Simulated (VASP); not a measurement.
A run of VASP 6.6.1 is set up as follows.

INCAR

```
SYSTEM = MoS2
  PREC = Accurate
  ENCUT = 400
  EDIFF = 1E-6
  ISMEAR = 0
  SIGMA = 0.04
  LREAL = .False.
  LASPH = .True.
  NELM = 120
  ALGO = Normal
  ISIF = 2
  LWAVE = .False.
  LCHARG = .True.
  LDIPOL = .True.
  IDIPOL = 3
  DIPOL = 0.5 0.5 0.376
  GGA = PS
  IVDW = 13
  LELF = .True.
  LVHAR = .True.
  LVACPOTAV = .True.
  NBANDS = 20
  GGA_COMPAT = .False.
  NELMDL = -8
```

Contents of KPOINTS:

```
Automatic mesh
0
Gamma
  12 12 1
  0 0 0
```

Contents of POSCAR:

```
MoS2
1.0
    3.1573225938      0.0000000000      0.0000000000
   -1.5786612969      2.7343215741      0.0000000000
    0.0000000000      0.0000000000     24.5200000000
S Mo
2 1
Direct
    0.6666666667      0.3333333333      0.3131318488
    0.6666666667      0.3333333333      0.4395372751
    0.3333333333      0.6666666667      0.3763278058
```

Potentials or basis: VASP PAW PBE potentials, release 64 (S, Mo_sv).

Launch:

```console
$ cat potpaw_PBE.64/S/POTCAR potpaw_PBE.64/Mo_sv/POTCAR > POTCAR
$ mpirun -np 1 vasp_std > vasp.out
```

What does it give for the largest force?

0.012 eV/Å.

Estimate the dispersion energy per atom.

-0.168 eV.

Estimate the band gap on the k mesh.

1.73 eV (least direct gap 1.74 eV).

Forces in eV/Å, atoms in the order of the input:
```
S    0.000  0.000 -0.012
S    0.000  0.000  0.007
Mo   0.000  0.000  0.005
```

Caveat: the PAW data sets were made with another functional, which shifts forces and pressure a little.

Cost: the PBEsol+D4 single point behind this (3 atoms in its input) took 76 s of wall time on one MPI rank of Intel Xeon Platinum 8375C (Ice Lake). The host was shared, so the time is rough.
